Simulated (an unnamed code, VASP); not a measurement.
Two plane-wave programs on TlSi2

```
Tl Si
1.0
     1.68801    0.97458    6.99536
    -1.68801    0.97458    6.99536
     0.00000   -1.94915    6.99536
Tl Si
1 2
Direct
  0.21091 0.21091 0.21091
  0.00000 0.00000 0.00000
  0.75515 0.75515 0.75515
```

Alike in both runs: task single point; functional PBE; k mesh 6 × 6 × 6; occupations gaussian, width 0.1 eV; no spin polarisation.

|  | VASP | unnamed code |
| --- | --- | --- |
| version | VASP 6.6.1 | unnamed code |
| potentials or method | VASP PAW PBE potentials, release 64 (Tl_d, Si) | scalar-relativistic, plane waves, PAW |
| plane-wave cutoff (eV) | 520 | 420 |
| valence electrons in the cell | 21 | 21 |

|  | VASP | unnamed code | unnamed code less VASP |
| --- | --- | --- | --- |
| gap on the k mesh at the Fermi level (eV) | none | none | - |
| pressure (GPa) | -4.3 | -4.2 | +0.03 |
| traceless stress, the component that is largest in VASP (GPa) | -0.06 | -0.07 | -0.012 |
| rms of the force components (eV/Å) | 0.533 | 0.532 | -0.0013 |

Atom by atom the forces differ by 0.001 eV/Å (rms over components). A gap of «none» marks a metal or a gap that the smearing closes.

The k mesh is coarse, so the values compare programs but aren't converged. Neither program's run includes spin-orbit coupling.

How long it took:

|  | VASP | unnamed code |
| --- | --- | --- |
| wall time | not given | 3.3 s |
| run on | 1 core | 1 thread |
| processor | virtual AMD Turin | Arm Neoverse V1 |
| launch command | `mpirun -np 1 vasp_std > vasp.out` | `dft run input.yaml --threads 1 --pin off --max-ram 2560MiB --backend cpu --events-out ev --progress --plain --runs-dir out` |

Each run was timed once on a shared host, so it is rough. A time includes anything else that the run computed. The unnamed code was a development build. These times show the scale of the cost.
